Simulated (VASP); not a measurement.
Wanted: the native input for a VASP 6.6.1 run.

| Quantity | Value |
| --- | --- |
| Task | single point |
| Functional | LDA |
| Potentials or basis | VASP PAW LDA potentials, release 64 (Si, C) |
| Cutoff | 520 eV |
| k mesh | 12 × 12 × 1 |
| Occupations | gaussian, width 0.03 eV |
| Spin | no spin polarisation |
| Dipole correction | yes |
| Further INCAR settings | ALGO = Normal; EDIFF = 1e-06; NBANDS = 11; NELMDL = -8 |

The structure of SiC lies in POSCAR:

```
SiC
1.0
    3.0665690523      0.0000000000      0.0000000000
   -1.5332845261      2.6557267017      0.0000000000
    0.0000000000      0.0000000000     23.8000000000
Si C
1 1
Direct
    0.3333333333      0.6666666667      0.2941176471
    0.6666666667      0.3333333333      0.2941176471
```

The input as run:

INCAR

```
ALGO = Normal
DIPOL = 0.5 0.5 0.294
EDIFF = 1E-6
ENCUT = 520
GGA_COMPAT = F
IDIPOL = 3
ISIF = 2
ISMEAR = 0
LASPH = T
LCHARG = F
LDIPOL = T
LREAL = F
LWAVE = F
NBANDS = 11
NELM = 120
NELMDL = -8
PREC = Accurate
SIGMA = 0.03
```

KPOINTS

```
k-points
0
Gamma
  12 12 1
```

Potentials or basis: VASP PAW LDA potentials, release 64 (Si, C).

Launch:

```console
$ cat potpaw_LDA.64/Si/POTCAR potpaw_LDA.64/C/POTCAR > POTCAR
$ mpirun -np 1 vasp_std > vasp.out
```

Results of the run:

```
Band gap on the k mesh : 2.52 eV (least direct gap 2.59 eV)
```

Run time: 52 s on 1 thread of Intel(R) Xeon(R) Platinum 8259CL CPU @ 2.50GHz (Skylake/Cascade Lake) (shared host), peak memory 0.25 GiB.
